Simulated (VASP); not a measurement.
# TiO2 (I4_1/amd) in VASP: further runs

The runs below take TiO2 through single point, with PBE.

All numbers are computed with VASP 6.6.1; they aren't measurements. Logs are shortened: lines on timing, memory, paths and dates and some standing lists are left out, and cuts for length are marked.

**1. The cell of the first run**

It takes space group I4_1/amd (No. 141, tetragonal). The conventional cell has a = 3.756 Å, b = 3.756 Å, c = 9.031 Å, α = 90.00°, β = 90.00°, γ = 90.00°. Within 2.5 Å of Ti (site symmetry -4m2) lie 6 O at 1.90 to 1.95 Å. Within 2.5 Å of O (site symmetry 2mm) lie 3 Ti at 1.90 to 1.95 Å and 2 O at 2.49 Å.

**2. Single point, PBE (10.62 Å³/atom)**

The input, INCAR:

```
ALGO = Normal ; EDIFF = 1E-6
ENCUT = 600 ; GGA = PE
GGA_COMPAT = False ; ISIF = 2
ISMEAR = 0 ; LASPH = True
LCHARG = False ; LREAL = False
LWAVE = False ; NBANDS = 33
NELM = 120 ; PREC = Accurate
SIGMA = 0.02
```

The input, KPOINTS:

```
k-points
0
Gamma
  10 10 10
```

The input, POSCAR:

```
TiO2
1.0
   -1.8778837083      1.8778837083      4.5155901999
    1.8778837083     -1.8778837083      4.5155901999
    1.8778837083      1.8778837083     -4.5155901999
Ti O
2 4
Direct
    0.0000000000      0.0000000000      0.0000000000
    0.7500000000      0.2500000000      0.5000000000
    0.2159340716      0.2159340716      0.0000000000
    0.9659340716      0.4659340716      0.5000000000
    0.5340659284      0.0340659284      0.5000000000
    0.7840659284      0.7840659284      0.0000000000
```

Potentials or basis: VASP PAW PBE potentials, release 64 (Ti_sv, O).

The run is started by

```
$ cat potpaw_PBE.64/Ti_sv/POTCAR potpaw_PBE.64/O/POTCAR > POTCAR
$ mpirun -np 1 vasp_std > vasp.out
```

OUTCAR:

```text
EDIFF = 1E-6
   ENCUT = 600
   GGA = PE
   ISIF = 2
   ISMEAR = 0
   LASPH = True
   LREAL = False
   NELM = 120
   PREC = Accurate

 ion  position               nearest neighbor table
   1  0.000  0.000  0.000-   5 1.90   4 1.90   5 1.90   4 1.90   3 1.95   6 1.95
   2  0.750  0.250  0.500-   6 1.90   3 1.90   6 1.90   3 1.90   4 1.95   5 1.95
   3  0.216  0.216  0.000-   2 1.90   2 1.90   1 1.95
   4  0.966  0.466  0.500-   1 1.90   1 1.90   2 1.95
   5  0.534  0.034  0.500-   1 1.90   1 1.90   2 1.95
   6  0.784  0.784  0.000-   2 1.90   2 1.90   1 1.95

  LATTYP: Found a body centered tetragonal cell.
 ALAT       =     3.7557674166
 C/A-ratio  =     2.4046165265

  Lattice vectors:

 A1 = (  -1.8778837083,   1.8778837083,   4.5155901999)
 A2 = (   1.8778837083,  -1.8778837083,   4.5155901999)
 A3 = (   1.8778837083,   1.8778837083,  -4.5155901999)

Analysis of symmetry for initial positions (statically):
=====================================================================
 Subroutine PRICEL returns:
 Original cell was already a primitive cell.

 Routine SETGRP: Setting up the symmetry group for a
 body centered tetragonal supercell.

 Subroutine GETGRP returns: Found 16 space group operations
 (whereof  8 operations were pure point group operations)
 out of a pool of 16 trial point group operations.

The static configuration has the point symmetry D_2d.
 The point group associated with its full space group is D_4h.

Analysis of symmetry for dynamics (positions and initial velocities):
=====================================================================
 Subroutine PRICEL returns:
 Original cell was already a primitive cell.

 Routine SETGRP: Setting up the symmetry group for a
 body centered tetragonal supercell.

 Subroutine GETGRP returns: Found 16 space group operations
 (whereof  8 operations were pure point group operations)
 out of a pool of 16 trial point group operations.

The dynamic configuration has the point symmetry D_2d.
 The point group associated with its full space group is D_4h.

 Subroutine INISYM returns: Found 16 space group operations
 (whereof  8 operations are pure point group operations),
 and found     1 'primitive' translations

----------------------------------------------------------------------------------------

                                     Primitive cell

  volume of cell :      63.6960

  direct lattice vectors                    reciprocal lattice vectors
    -1.877883708  1.877883708  4.515590200     0.000000000  0.266257169  0.110727497
     1.877883708 -1.877883708  4.515590200     0.266257169  0.000000000  0.110727497
     1.877883708  1.877883708 -4.515590200     0.266257169  0.266257169  0.000000000

  length of vectors
     5.238649568  5.238649568  5.238649568     0.288363414  0.288363414  0.376544500

  position of ions in fractional coordinates (direct lattice)
     0.000000000  0.000000000  0.000000000
     0.750000000  0.250000000  0.500000000
     0.215934072  0.215934072  0.000000000
     0.965934072  0.465934072  0.500000000
     0.534065928  0.034065928  0.500000000
     0.784065928  0.784065928  0.000000000

  ion indices of the primitive-cell ions
   primitive index   ion index
                 1           1
                 2           2
                 3           3
                 4           4
                 5           5
                 6           6

----------------------------------------------------------------------------------------

 KPOINTS: k-points

Automatic generation of k-mesh.
 Grid dimensions read from file:
 generate k-points for:   10   10   10

 Generating k-lattice:

  Cartesian coordinates                     Fractional coordinates (reciprocal lattice)
     0.000000000  0.026625717  0.011072750     0.100000000 -0.000000000  0.000000000
     0.026625717  0.000000000  0.011072750    -0.000000000  0.100000000  0.000000000
     0.026625717  0.026625717  0.000000000     0.000000000  0.000000000  0.100000000

  Length of vectors
     0.028836341  0.028836341  0.037654450

  Shift w.r.t. Gamma in fractional coordinates (k-lattice)
     0.000000000  0.000000000  0.000000000

 Subroutine IBZKPT returns following result:
 ===========================================

 Found    102 irreducible k-points:

 Following reciprocal coordinates:
            Coordinates               Weight
  0.000000  0.000000  0.000000      1.000000
  0.100000  0.000000  0.000000      8.000000
  0.200000  0.000000  0.000000      8.000000
  0.300000  0.000000  0.000000      8.000000
  0.400000  0.000000  0.000000      8.000000
  0.500000  0.000000  0.000000      4.000000
[... 16 lines left out ...]
  0.300000  0.300000  0.000000      8.000000
  0.400000  0.300000  0.000000     16.000000
 [... further k-points ...]
   k-points           NKPTS =    102   k-points in BZ     NKDIM =    102   number of bands    NBANDS=     33
   number of dos      NEDOS =    301   number of ions     NIONS =      6
   total plane-waves  NPLWV =  74088
   dimension x,y,z NGX =    42 NGY =   42 NGZ =   42
   dimension x,y,z NGXF=    84 NGYF=   84 NGZF=   84
   ions per type =               2   4
   NGX,Y,Z   is equivalent  to a cutoff of  13.33, 13.33, 13.33 a.u.
   NGXF,Y,Z  is equivalent  to a cutoff of  26.66, 26.66, 26.66 a.u.
 SYSTEM =  unknown system
   PREC   = accura    normal or accurate (medium, high low for compatibility)
   ISTART =      0    job   : 0-new  1-cont  2-samecut
   ICHARG =      2    charge: 1-file 2-atom 10-const
   ISPIN  =      1    spin polarized calculation?
   LNONCOLLINEAR =      F non collinear calculations
   LSORBIT =      F    spin-orbit coupling
   LASPH  =      T    aspherical Exc in radial PAW
   ENCUT  =  600.0 eV  44.10 Ry    6.64 a.u.  10.46 10.46 10.46*2*pi/ulx,y,z
   NELM   =    120;   NELMIN=  2; NELMDL= -5     # of ELM steps
   EDIFF  = 0.1E-05   stopping-criterion for ELM
   LREAL  =      F    real-space projection
   EDIFFG = 0.1E-04   stopping-criterion for IOM
   NSW    =      0    number of steps for IOM
   IBRION =     -1    ionic relax: 0-MD 1-quasi-New 2-CG
   NFREE  =      0    steps in history (QN), initial steepest desc. (CG)
   ISIF   =      2    stress and relaxation
   ISYM   =      2    0-nonsym 1-usesym 2-fastsym
   POTIM  = 0.5000    time-step for ionic-motion
   TEBEG  =    0.0;   TEEND  =   0.0 temperature during run
   PSTRESS=    0.0 pullay stress
   NELECT =      48.0000    total number of electrons
   NUPDOWN=      -1.0000    fix difference up-down
   EMIN   =  10.00;   EMAX   =-10.00  energy-range for DOS
   EFERMI =   0.00;   METHOD = LEGACY
   ISMEAR =     0;   SIGMA  =   0.02  broadening in eV -4-tet -1-fermi 0-gaus
   EFERMI_NEDOS =   21; number of points for ismear=-14 and -15
   IALGO  =     38    algorithm
   IMIX   =      4    mixing-type and parameters
     AMIX     =   0.40;   BMIX     =  1.00
     AMIX_MAG =   1.60;   BMIX_MAG =  1.00
  volume/ion in A,a.u.               =      10.62        71.64
  Fermi-wavevector in a.u.,A,eV,Ry     =   1.489766  2.815249 30.196791  2.219402
  Thomas-Fermi vector in A             =   2.602633
   LORBIT       =      0    0 simple, 1 ext, 2 COOP (PROOUT), +10 PAW based schemes
   GGA     = PE    functional components
   LHFCALC =     F    Hartree Fock is set to
   AEXX    =    0.0000 exact exchange contribution
   IVDW    =     0    specifies the selected vdW correction
   LEPSILON=     F    determine dielectric tensor
   LRPA    =     F    only Hartree local field effects (RPA)
 non-spin polarized calculation
 Gauss-broadening in eV      SIGMA  =   0.02
  energy-cutoff  :      600.00
  volume of cell :       63.70
 maximum number of plane-waves:      2158
 NGX is ok and might be reduce to    42

 number of electron      48.0000004 magnetization

 Free energy of the ion-electron system (eV)
  ---------------------------------------------------
  ext. energy  EPLUGINS =         0.00000000
  ---------------------------------------------------
  free energy    TOTEN  =       -53.50572385 eV

  energy without entropy =      -53.50572385  energy(sigma->0) =      -53.50572385

 E-fermi :   4.2690     XC(G=0): -11.1255

 val. band max:        4.1319994321   @ k =   0.5000   0.5000   0.0000
 cond. band min:       6.0930310797   @ k =   0.0000   0.0000   0.0000
 fundamental gap:      1.9610316476
 Fermi energy:         4.2690290873

 k-point     1 :       0.0000    0.0000    0.0000
  band No.  band energies     occupation
      1     -52.2088      2.00000
      2     -52.1179      2.00000
      3     -28.7579      2.00000
      4     -28.4751      2.00000
      5     -28.4751      2.00000
      6     -28.3708      2.00000
[... 25 lines left out ...]
     32       9.5407      0.00000
     33      10.3366      0.00000

 k-point     2 :       0.1000    0.0000    0.0000
  band No.  band energies     occupation
      1     -52.2069      2.00000
      2     -52.1193      2.00000
      3     -28.7553      2.00000
      4     -28.4917      2.00000
      5     -28.4765      2.00000
      6     -28.3764      2.00000
[... 25 lines left out ...]
     32       9.7548      0.00000
     33      10.1017      0.00000

 k-point     3 :       0.2000    0.0000    0.0000
  band No.  band energies     occupation
      1     -52.2016      2.00000
      2     -52.1234      2.00000
      3     -28.7488      2.00000
      4     -28.5333      2.00000
      5     -28.4801      2.00000
      6     -28.3893      2.00000
[... 25 lines left out ...]
     32       9.9095      0.00000
     33      10.5958      0.00000

 k-point     4 :       0.3000    0.0000    0.0000
  band No.  band energies     occupation
      1     -52.1941      2.00000
      2     -52.1293      2.00000
      3     -28.7418      2.00000
      4     -28.5827      2.00000
      5     -28.4841      2.00000
      6     -28.4000      2.00000
[... 673 lines left out ...]
     32      10.8221      0.00000
     33      10.8979      0.00000

 k-point    23 :       0.3000    0.3000    0.0000
  band No.  band energies     occupation
      1     -52.1757      2.00000
      2     -52.1443      2.00000
      3     -28.7151      2.00000
      4     -28.6530      2.00000
      5     -28.5255      2.00000
      6     -28.4568      2.00000
[... 25 lines left out ...]
     32      11.0816      0.00000
     33      11.8120      0.00000

 k-point    24 :       0.4000    0.3000    0.0000
  band No.  band energies     occupation
      1     -52.1702      2.00000
      2     -52.1485      2.00000
      3     -28.7224      2.00000
      4     -28.6786      2.00000
      5     -28.5263      2.00000
      6     -28.4775      2.00000
[... 25 lines left out ...]
     32      11.0993      0.00000
     33      12.0472      0.00000

 [... further k-points ...]
[... 5 lines left out ...]
  --------------------------------------------------------------------------------------
  -------------------------------------------------------------------------------------
  Total        7.3769822      7.3769822      7.4074885      0.0000000      0.0000000      0.0000000
  in kB      185.5570321    185.5570321    186.3243729      0.0000000      0.0000000      0.0000000
  external PRESSURE =     185.8128123 kB  Pullay stress =       0.0000000 kB

 VOLUME and BASIS-vectors are now :
 -----------------------------------------------------------------------------
  energy-cutoff  :      600.00
  volume of cell :       63.70
      direct lattice vectors                 reciprocal lattice vectors
    -1.877883708  1.877883708  4.515590200     0.000000000  0.266257169  0.110727497
     1.877883708 -1.877883708  4.515590200     0.266257169  0.000000000  0.110727497
     1.877883708  1.877883708 -4.515590200     0.266257169  0.266257169  0.000000000

 POSITION                                       TOTAL-FORCE (eV/Angst)
 -----------------------------------------------------------------------------------
      0.00000      0.00000      0.00000         0.000000      0.000000     -0.000000
     -0.00000      1.87788      2.25780         0.000000      0.000000     -0.000000
      0.00000      0.00000      1.95014        -0.000000     -0.000000      0.028746
      0.00000      1.87788      4.20793         0.000000      0.000000      0.028746
     -0.00000      1.87788      0.30766        -0.000000     -0.000000     -0.028746
      0.00000      0.00000      7.08104         0.000000      0.000000     -0.028746
 -----------------------------------------------------------------------------------
    total drift:                               -0.000000      0.000000     -0.000000

  FREE ENERGIE OF THE ION-ELECTRON SYSTEM (eV)
  ---------------------------------------------------
  free  energy   TOTEN  =       -53.5057238498 eV

  energy  without entropy=      -53.5057238498  energy(sigma->0) =      -53.50572385
```

Wall time 9.7 min (1 thread of Oxide Virtual Turin-like, shared host); peak memory 0.36 GiB.

What came out:

| Property | Result |
| --- | --- |
| Free energy | -53.5057 eV |
| Pressure | 18.6 GPa |
| Largest force | 0.029 eV/Å |
| Band gap on the k mesh | 1.96 eV (least direct gap 2.47 eV) |

Forces on the atoms (eV/Å):
```
Ti   0.000  0.000  0.000
Ti   0.000  0.000  0.000
O    0.000  0.000  0.029
O    0.000  0.000  0.029
O    0.000  0.000 -0.029
O    0.000  0.000 -0.029
```

Stress tensor (GPa, compression positive):
```
18.56  0.00  0.00
 0.00 18.56  0.00
 0.00  0.00 18.63
```

Caveat: the cell stands under pressure. A k mesh can miss the band edges.

**3. Single point, PBE (10.97 Å³/atom)**

This run uses another cell than the first one, of 10.97 Å³/atom.

The input, INCAR:

```
PREC = Accurate ; ENCUT = 600
EDIFF = 1E-6 ; ISMEAR = 0
SIGMA = 0.02 ; LREAL = False
LASPH = True ; NELM = 120
ALGO = Normal ; ISIF = 2
LWAVE = False ; LCHARG = False
GGA = PE ; NBANDS = 33
GGA_COMPAT = False
```

The input, KPOINTS:

```
Automatic mesh
0
Gamma
  10 10 10
```

The input, POSCAR:

```
TiO2
1.0
   -1.8829468796      1.8829468796      4.6394044549
    1.8829468796     -1.8829468796      4.6394044549
    1.8829468796      1.8829468796     -4.6394044549
Ti O
2 4
Direct
    0.0000000000      0.0000000000      0.0000000000
    0.7500000000      0.2500000000      0.5000000000
    0.2120327807      0.2120327807      0.0000000000
    0.9620327807      0.4620327807      0.5000000000
    0.5379672193      0.0379672193      0.5000000000
    0.7879672193      0.7879672193      0.0000000000
```

Potentials or basis: VASP PAW PBE potentials, release 64 (Ti_sv, O).

The run is started by

```
$ cat potpaw_PBE.64/Ti_sv/POTCAR potpaw_PBE.64/O/POTCAR > POTCAR
$ mpirun -np 1 vasp_std > vasp.out
```

Wall time 14 min (1 thread of Oxide Virtual Turin-like, shared host); peak memory 0.42 GiB.

Results (log left out):

| Quantity | Value |
| --- | --- |
| Free energy | -53.7077 eV |
| Pressure | 12.1 GPa |
| Largest force | 0.030 eV/Å |
| Band gap on the k mesh | 2.05 eV (least direct gap 2.48 eV) |

Forces on the atoms (eV/Å):
```
Ti   0.000  0.000  0.000
Ti   0.000  0.000  0.000
O    0.000  0.000  0.030
O    0.000  0.000  0.030
O    0.000  0.000 -0.030
O    0.000  0.000 -0.030
```

Levels at points of the mesh, in eV from the valence-band top:
```tsv
k point	band 22	band 23	band 24	band 25	band 26	band 27
(0.00, 0.00, 0.00)	-0.74	-0.57	-0.57	2.05	2.89	3.87
(0.50, 0.00, 0.00)	-1.07	-0.89	-0.66	3.27	3.49	3.65
(0.50, 0.50, 0.00)	-2.24	0.00	0.00	3.49	3.49	3.96
(0.50, 0.50, 0.50)	-1.35	-0.20	-0.20	2.46	2.46	3.81
```

Caveat: the cell stands under pressure. A k mesh can miss the band edges.

**4. Single point, PBE (11.32 Å³/atom)**

This run uses another cell than the first one, of 11.32 Å³/atom.

INCAR is that of step 3.

KPOINTS is that of step 3.

The input, POSCAR:

```
TiO2
1.0
   -1.8905204679      1.8905204679      4.7491893460
    1.8905204679     -1.8905204679      4.7491893460
    1.8905204679      1.8905204679     -4.7491893460
Ti O
2 4
Direct
    0.0000000000      0.0000000000      0.0000000000
    0.7500000000      0.2500000000      0.5000000000
    0.2090044064      0.2090044064      0.0000000000
    0.9590044064      0.4590044064      0.5000000000
    0.5409955936      0.0409955936      0.5000000000
    0.7909955936      0.7909955936      0.0000000000
```

The run is started by

```
$ cat potpaw_PBE.64/Ti_sv/POTCAR potpaw_PBE.64/O/POTCAR > POTCAR
$ mpirun -np 1 vasp_std > vasp.out
```

Run time: 15 min. Hardware: 1 thread of Oxide Virtual Turin-like, shared host; peak memory 0.43 GiB.

It converged, with:

```
Free energy            : -53.8281 eV
Pressure               : 6.0 GPa
Largest force          : 0.020 eV/Å
Band gap on the k mesh : 2.09 eV (least direct gap 2.45 eV)
```

Forces on the atoms (eV/Å):
```
Ti   0.000  0.000  0.000
Ti   0.000  0.000  0.000
O    0.000  0.000  0.020
O    0.000  0.000  0.020
O    0.000  0.000 -0.020
O    0.000  0.000 -0.020
```

Levels at points of the mesh, in eV from the valence-band top:
| k point | band 22 | band 23 | band 24 | band 25 | band 26 | band 27 |
| --- | --- | --- | --- | --- | --- | --- |
| (0.00, 0.00, 0.00) | -0.77 | -0.49 | -0.49 | 2.09 | 2.84 | 3.94 |
| (0.50, 0.00, 0.00) | -0.97 | -0.86 | -0.65 | 3.23 | 3.52 | 3.55 |
| (0.50, 0.50, 0.00) | -2.10 | -0.02 | -0.02 | 3.35 | 3.35 | 3.82 |
| (0.50, 0.50, 0.50) | -1.29 | -0.14 | -0.14 | 2.45 | 2.45 | 3.75 |

Caveat: the cell stands under pressure. A k mesh can miss the band edges.

**5. Overview**

| cell | gap on the mesh (eV) | pressure (GPa) | largest force (eV/Å) |
| --- | --- | --- | --- |
| a = 5.239 Å, angles 138.0, 138.0, 60.9°, 6 atoms, atomic positions A | 1.96 | 18.6 | 0.03 |
| a = 5.349 Å, angles 138.8, 138.8, 59.7°, 6 atoms, atomic positions B | 2.05 | 12.1 | 0.03 |
| a = 5.450 Å, angles 139.4, 139.4, 58.8°, 6 atoms, atomic positions C | 2.09 | 6.0 | 0.02 |

Alike in all rows: task single point; level PBE; potentials or basis VASP PAW PBE potentials, release 64 (Ti_sv, O); no spin polarisation; k mesh 10 × 10 × 10; cutoff (eV) 600; smearing gaussian 0.02 eV.

Caveats: the cell stands under pressure.

Absolute energies hang on the potentials; compare differences alone.
